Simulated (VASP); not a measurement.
## Gd: single point with PBEsol

The system is Gd.

```
Gd
1.0
     0.00000    2.55087    2.55087
     2.55087    0.00000    2.55087
     2.55087    2.55087    0.00000
Gd
1
Direct
  0.00000 0.00000 0.00000
```

This isn't the form of Gd at room conditions, which is hcp.

```json
{
 "Program": "VASP 6.6.1",
 "Task": "single point",
 "Functional": "PBEsol",
 "Potentials or basis": "VASP PAW PBE potentials, release 64 (Gd)",
 "Cutoff": "520 eV",
 "k mesh": "10 × 10 × 10",
 "Occupations": "fermi-dirac, width 0.1 eV",
 "Spin": "collinear spin, ferromagnetic start",
 "Starting moments": "[4.9] μB"
}
```

| Item | Value |
| --- | --- |
| Pressure | -2.1 GPa |
| Net moment | 7.40 μB per cell |
| Site moments | Gd +6.90 μB |
| Valence electrons inside the program's atomic spheres | Gd 15.19 |

Levels at points of the mesh, in eV from the Fermi level:
Spin up:
```
           k point  band 10  band 11  band 12  band 13  band 14  band 15  band 16  band 17
(0.00, 0.00, 0.00)    -4.53    -4.53    -4.53     1.36     1.36     1.36     3.61     3.61
(0.50, 0.00, 0.00)    -4.55    -4.52    -2.46     0.89     1.20     1.20     5.30     5.30
(0.50, 0.50, 0.00)    -4.56    -4.54    -2.22    -1.43     2.39     5.32     5.79     5.79
```
Spin down:
```
           k point  band 2  band 3  band 4  band 5  band 6  band 7  band 8  band 9
(0.00, 0.00, 0.00)  -19.86  -19.86  -19.86   -4.32    0.35    0.54    0.54    0.54
(0.50, 0.00, 0.00)  -20.71  -19.97  -19.97   -1.65    0.37    0.56    0.56    0.59
(0.50, 0.50, 0.00)  -20.65  -20.16  -20.16   -1.55   -0.57    0.58    0.59    0.59
```

Wall time 2.4 min on 1 thread of Intel Xeon 8481C, on a shared host, peak memory 0.21 GiB.

Caveat: the PAW data sets were made with another functional, which shifts forces and pressure a little; spin-orbit coupling is left out, which moves the levels of the heavy elements; semilocal functionals describe open f shells poorly, which spoils levels, moments and volumes. The state reached can hang on the start; a lower one may exist.
